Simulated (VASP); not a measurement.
**LiTcO3: single point with LDA**

Crystal: LiTcO3.

```xyz
5
Lattice="3.8539 0.0000 0.0000 0.0000 3.8539 0.0000 0.0000 0.0000 3.8539" Properties=species:S:1:pos:R:3 pbc="T T T"
Li    0.0000    0.0000    0.0000
Tc    1.9269    1.9269    1.9269
O     1.9269    1.9269    0.0000
O     1.9269    0.0000    1.9269
O     0.0000    1.9269    1.9269
```

| Item | Value |
| --- | --- |
| Program | VASP 6.6.1 |
| Task | single point |
| Functional | LDA |
| Potentials or basis | VASP PAW LDA potentials, release 64 (Li_sv, Tc_pv, O) |
| Cutoff | 750 eV |
| k mesh | 6 × 6 × 6 |
| Occupations | fermi-dirac, width 0.1 eV |
| Spin | no spin polarisation |

```yaml
Pressure: -13.6 GPa
Band_gap_on_the_k_mesh: zero (bands 17 and 18 overlap by 3.78 eV)
```

Levels at points of the mesh, in eV from the Fermi level:
| k point | band 12 | band 13 | band 14 | band 15 | band 16 | band 17 | band 18 | band 19 | band 20 | band 21 |
| --- | --- | --- | --- | --- | --- | --- | --- | --- | --- | --- |
| (0.00, 0.00, 0.00) | -3.17 | -3.17 | -3.01 | -3.01 | -3.01 | -2.47 | -2.47 | -2.47 | 0.99 | 0.99 |
| (0.50, 0.00, 0.00) | -4.80 | -4.73 | -3.55 | -3.02 | -3.02 | -2.43 | 0.62 | 0.62 | 1.00 | 4.18 |
| (0.50, 0.50, 0.00) | -5.55 | -4.26 | -4.16 | -4.16 | -2.01 | 0.63 | 0.63 | 1.32 | 2.64 | 6.68 |
| (0.50, 0.50, 0.50) | -7.47 | -7.47 | -1.99 | -1.99 | -1.99 | 1.30 | 1.30 | 1.30 | 5.19 | 7.13 |

Wall time 28 s on 1 thread of Intel Xeon 8481C, with other jobs on the host, peak memory 0.2 GiB.

Caveat: the cell stands under tension.
